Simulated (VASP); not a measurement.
Slab: WSe2, a slab with vacuum.

```
W Se
1.0
     3.31442    0.00000    0.00000
    -1.65721    2.87037    0.00000
     0.00000    0.00000   31.23778
W Se
1 2
Direct
  0.33333 0.66667 0.28811
  0.66667 0.33333 0.34128
  0.66667 0.33333 0.23494
```

Base run:

| Property | Result |
| --- | --- |
| Program | VASP 6.6.1 |
| Functional | r2SCAN |
| Potentials or basis | VASP PAW PBE potentials, release 64 (W_sv, Se) |
| Cutoff | 520 eV |
| k mesh | 12 × 12 × 1 |
| Occupations | gaussian, width 0.01 eV |
| Spin | no spin polarisation |

Its results: band gap on the k mesh 1.64 eV, direct; largest force 0.045 eV/Å.

Problem. The run is repeated on the same cell with these changes: functional from r2SCAN to PBE; further incar settings from ALGO = Normal; EDIFF = 1e-07; NBANDS = 20 to ALGO = Normal; EDIFF = 1e-06; NBANDS = 20. What comes out?

Solution. Band gap on the k mesh 1.53 eV, direct; largest force 0.387 eV/Å.

Caveats: spin-orbit coupling is left out, which moves the levels of the heavy elements; the PAW data sets were made with another functional, which shifts forces and pressure a little (some runs).

A k mesh can miss the band edges.

Wall times with 3 atoms in the input: PBE single point, 2.5 min on one MPI rank of Intel Xeon Platinum 8488C (Sapphire Rapids); r2SCAN single point, 20 min on one MPI rank of Intel Xeon 6975P-C. Launch command: `mpirun -np 1 vasp_std > vasp.out`. The times give a sense of scale, and aren't a controlled comparison. The hosts were shared with other jobs.
